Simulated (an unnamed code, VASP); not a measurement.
This is a calculation of TiTe for VASP 6.6.1.

File INCAR:

```
ALGO     = Normal         # electronic algorithm
EDIFF    = 1E-7           # SCF threshold, eV
ENCUT    = 520            # plane-wave cutoff, eV
GGA      = PS             # functional
ISIF     = 2              # what is computed and relaxed
ISMEAR   = -1             # smearing method
LASPH    = True           # aspherical terms in the spheres
LCHARG   = False          # write CHGCAR
LREAL    = False          # projectors in reciprocal space
LWAVE    = False          # write WAVECAR
NBANDS   = 26             # bands
NELM     = 100            # most SCF steps
PREC     = Accurate       # precision mode
SIGMA    = 0.05           # smearing width, eV
```

The input KPOINTS:

```
k-points
0
Gamma
  8 8 4
```

The input POSCAR:

```
TiTe
1.0
    3.7900747158      0.0000000000      0.0000000000
   -1.8950373579      3.2823009861      0.0000000000
    0.0000000000      0.0000000000      6.3164623648
Te Ti
2 2
Direct
    0.6666666667      0.3333333333      0.7500000000
    0.3333333333      0.6666666667      0.2500000000
    0.0000000000      0.0000000000      0.5000000000
    0.0000000000      0.0000000000      0.0000000000
```

Potentials or basis: VASP PAW PBE potentials, release 64 (Te, Ti_sv).

Run with:

```sh
$ cat potpaw_PBE.64/Te/POTCAR potpaw_PBE.64/Ti_sv/POTCAR > POTCAR
$ mpirun -np 1 vasp_std > vasp.out
```

Set up the same calculation for the unnamed code. Potentials there: all-electron LAPW, scalar-relativistic.

As run (the cutoff follows the program's own potentials):

File input.yaml:

```yaml
crystal:
  lattice:
    - [3.7900747158, 0.0, 0.0]
    - [-1.8950373579, 3.2823009861, 0.0]
    - [0.0, 0.0, 6.3164623648]
  atoms:
    - { symbol: Te, position: [0.6666666667, 0.3333333333, 0.75] }
    - { symbol: Te, position: [0.3333333333, 0.6666666667, 0.25] }
    - { symbol: Ti, position: [0.0, 0.0, 0.5] }
    - { symbol: Ti, position: [0.0, 0.0, 0.0] }
kpoints:
  mp_grid: { grid: [8, 8, 4] }
scf:
  occupations: { method: fermi_dirac, width: 0.05 }
hamiltonian:
  xc: pbesol
  pseudopotentials: { kind: all_electron, lapw: { basis_error: 0.001 } }
output:
  forces: true
  stress: true
  eigenvalues: true
```

Potentials or basis: all-electron LAPW, scalar-relativistic.

The run is started by

```console
$ dft run input.yaml --threads 2 --pin off --max-ram 8192MiB --backend cpu --events-out ev --progress --plain --runs-dir out
```

Both were run:

|  | VASP | unnamed code | unnamed code less VASP |
| --- | --- | --- | --- |
| gap on the k mesh at the Fermi level (eV) | none | none | - |
| pressure (GPa) | 8.5 | 8.3 | -0.11 |
| traceless stress, the component that is largest in VASP (GPa) | 4.82 | 4.80 | -0.017 |

VASP's potentials were made for PBE, not for PBEsol. A gap of «none» marks a metal or a gap that the smearing closes. The unnamed code ran all-electron here, and VASP with PAW potentials.

Spin-orbit coupling is off throughout.

Run times:

|  | VASP | unnamed code |
| --- | --- | --- |
| wall time | not given | 15 s |
| run on | 1 core | 2 threads |
| processor | AMD EPYC 7R13 | Arm Neoverse V2 |
| launch command | `mpirun -np 1 vasp_std > vasp.out` | `dft run input.yaml --threads 2 --pin off --max-ram 8192MiB --backend cpu --events-out ev --progress --plain --runs-dir out` |

Each time is that of a single run on a shared host, so it is rough. A time includes anything else that the run computed. The unnamed code was a development build. These times show the scale of the cost.
